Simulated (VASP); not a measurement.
Here is a VASP 6.6.1 calculation.

POSCAR

```
Ag
1.0
    0.0000000000      1.8796520000      1.9613760000
    1.8796520000      0.0000000000      1.9613760000
    1.8796520000      1.8796520000      0.0000000000
Ag
1
Direct
    0.0000000000      0.0000000000      0.0000000000
```

File INCAR.step1:

```
ALGO = Normal
EDIFF = 1E-4
ENCUT = 520
GGA = PE
ISMEAR = 0
LASPH = True
LCHARG = False
LREAL = False
LWAVE = True
NBANDS = 12
NELM = 60
PREC = Accurate
SIGMA = 0.15
```

Contents of INCAR.step2:

```
ALGO = Normal
EDIFF = 1E-6
ENCUT = 520
ISIF = 2
ISMEAR = 0
ISTART = 1
LASPH = True
LCHARG = False
LMIXTAU = True
LREAL = False
LWAVE = False
METAGGA = R2SCAN
NBANDS = 12
NELM = 60
PREC = Accurate
SIGMA = 0.15
```

The input KPOINTS:

```
k-points
0
Gamma
  20 20 20
```

Potentials or basis: VASP PAW PBE potentials, release 64 (Ag).

Run with:

```console
$ cat potpaw_PBE.64/Ag/POTCAR > POTCAR
$ cp INCAR.step1 INCAR
$ mpirun -np 1 vasp_std > vasp.out
$ cp INCAR.step2 INCAR
$ mpirun -np 1 vasp_std > vasp.out
```

(1) What does it give for the band gap on the k mesh?

(2) Predict the pressure.

Answers

(1) zero (an odd number of electrons rules out a gap without spin polarisation).

(2) 43.8 GPa.

Caveat: the cell differs from its parent crystal (strain -0.080 along x and y, -0.040 along z); the cell stands under pressure; the PAW data sets were made with another functional, which shifts forces and pressure a little.

Timing: the r2SCAN single point behind this needed 3.5 min of wall time on one MPI rank of Intel Xeon Platinum 8488C (Sapphire Rapids). The host was shared with other jobs, which can slow a run.
